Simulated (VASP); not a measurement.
Input of a VASP 6.6.1 run:

INCAR

```
PREC = Accurate
ENCUT = 520
EDIFF = 1E-6
ISMEAR = 0
SIGMA = 0.01
LREAL = Auto
LASPH = True
NELM = 150
ALGO = Normal
ISIF = 2
LWAVE = False
LCHARG = False
ISPIN = 2
MAGMOM = 0.2 0 0 0 0 0 0 0 0 0 0 0 0 0 0 0 0 0 0 0 0.2 0 0 0 0 0 0 0 0 0 0 0.2 0 0.2 0.2 0 0 0 0 0
LORBIT = 11
LMAXMIX = 4
GGA = PE
IBRION = 2
NSW = 65
EDIFFG = -0.025
NELECT = 167.0
LUSENCCL = False
```

File KPOINTS:

```
Automatic mesh
0
Gamma
  1 1 1
```

Contents of POSCAR:

```
HfSi39
1.0
   -8.2051404881      2.7350468294     -5.4700936587
    8.2051404881     -2.7350468294     -5.4700936587
   -2.7350468294     -8.2051404881      5.4700936587
Hf Si
1 39
Direct
    0.5750000000      0.7750000000      0.1000000000
    0.4274099937      0.7260806129      0.4030710751
    0.1192177106      0.6229987445      0.9985547782
    0.2699392715      0.6756681094      0.6946509511
    0.9715379706      0.5716776658      0.2951774331
    0.8250000000      0.5250000000      0.6000000000
    0.6743318906      0.4689828417      0.8942711621
    0.5244439663      0.4206629324      0.2014452218
    0.2230095378      0.3243389186      0.7969289249
    0.3736394625      0.3784620294      0.5001396952
    0.0750000000      0.2750000000      0.1000000000
    0.9293370676      0.2307822894      0.4037810340
    0.7783223342      0.1734997674      0.6998603048
    0.6239193871      0.1269904622      0.0013293808
    0.4747116796      0.0800607285      0.3057288379
    0.1765002326      0.9763605375      0.9048225669
    0.3250000000      0.0250000000      0.6000000000
    0.0256610814      0.9225900063      0.1986706192
    0.7270012555      0.8255560337      0.7962189660
    0.8810171583      0.8752883204      0.5053490489
    0.4981241827      0.4781663027     -0.0067312061
    0.3495297174      0.4507997176      0.2988567592
    0.0519429584      0.3506729582      0.9011432408
    0.2028855023      0.4065109600      0.6018596376
    0.8992002824      0.2980570416      0.1987299997
    0.7510986310      0.2499361446      0.5017057904
    0.6022872271      0.1959105604      0.7977174346
    0.4489741353      0.1471144977      0.1036254577
    0.1540894396      0.0518068741      0.7063766667
    0.2981931259      0.1045697925      0.4022825654
    0.9993270418      1.0004702826      1.0012700003
    0.8718336973      0.9651024912      0.3199578800
    0.7046513224      0.9010258647      0.5981403624
    0.5451446112      0.8518758173      0.8800421200
    0.3848975088      0.8048553888      0.2067312061
    0.1000638554      0.7017696457      0.8011624864
    0.2454302075      0.7477127729      0.4936233333
    0.9434890400      0.6453486776      0.0963745423
    0.6482303543      0.5493928406      0.6982942096
    0.8006071594      0.5989013690      0.3988375136
```

Potentials or basis: VASP PAW PBE potentials, release 64 (Hf_pv, Si).

Launch:

```console
$ cat potpaw_PBE.64/Hf_pv/POTCAR potpaw_PBE.64/Si/POTCAR > POTCAR
$ mpirun -np 1 vasp_gam > vasp.out
```

Task: Estimate the site moments.

Result: Hf +0.15; Si +0.01, +0.00, -0.00 (each value once) μB.

Task: Estimate the net moment.

Result: 1.00 μB per cell.

Task: What does it give for the energy gained by relaxing?

Result: 0.2 meV/atom.

Forces in eV/Å, atoms in the order of the input:
```
Hf   0.000  0.000  0.000
Si  -0.009  0.005 -0.002
Si   0.017  0.008  0.007
Si   0.005  0.003 -0.008
Si  -0.002  0.007  0.004
Si   0.000  0.000  0.000
Si  -0.003  0.005  0.008
Si  -0.017 -0.008  0.007
Si   0.009 -0.005 -0.002
Si   0.007  0.002 -0.004
Si   0.000  0.000  0.000
Si   0.008 -0.017 -0.007
Si  -0.007 -0.002 -0.004
Si  -0.005 -0.009  0.002
Si   0.003 -0.005  0.008
Si   0.002 -0.007  0.004
Si   0.000  0.000  0.000
Si   0.005  0.009  0.002
Si  -0.008  0.017 -0.007
Si  -0.005 -0.003 -0.008
Si  -0.012 -0.004  0.017
Si   0.001  0.006 -0.001
Si  -0.001 -0.006 -0.001
Si   0.003 -0.007 -0.008
Si  -0.006  0.001  0.001
Si   0.001 -0.006  0.007
Si  -0.008 -0.001 -0.005
Si  -0.007 -0.003  0.008
Si   0.001 -0.008  0.005
Si   0.008  0.001 -0.005
Si   0.006 -0.001  0.001
Si   0.004 -0.012 -0.017
Si  -0.003  0.007 -0.008
Si  -0.004  0.012 -0.017
Si   0.012  0.004  0.017
Si   0.006  0.001 -0.007
Si  -0.001  0.008  0.005
Si   0.007  0.003  0.008
Si  -0.001  0.006  0.007
Si  -0.006 -0.001 -0.007
```

Caveat: the k points lie up to 0.77 Å⁻¹ apart; the cell carries a net charge on a neutralising background, which shifts energy and pressure.

Cost: a run of the PBE relaxation behind this (40 atoms in its input) took 5.9 min of wall time on one NVIDIA H100 GPU, with one MPI rank of AMD EPYC 7R13 (Zen 3). The host and GPU were shared with other jobs.
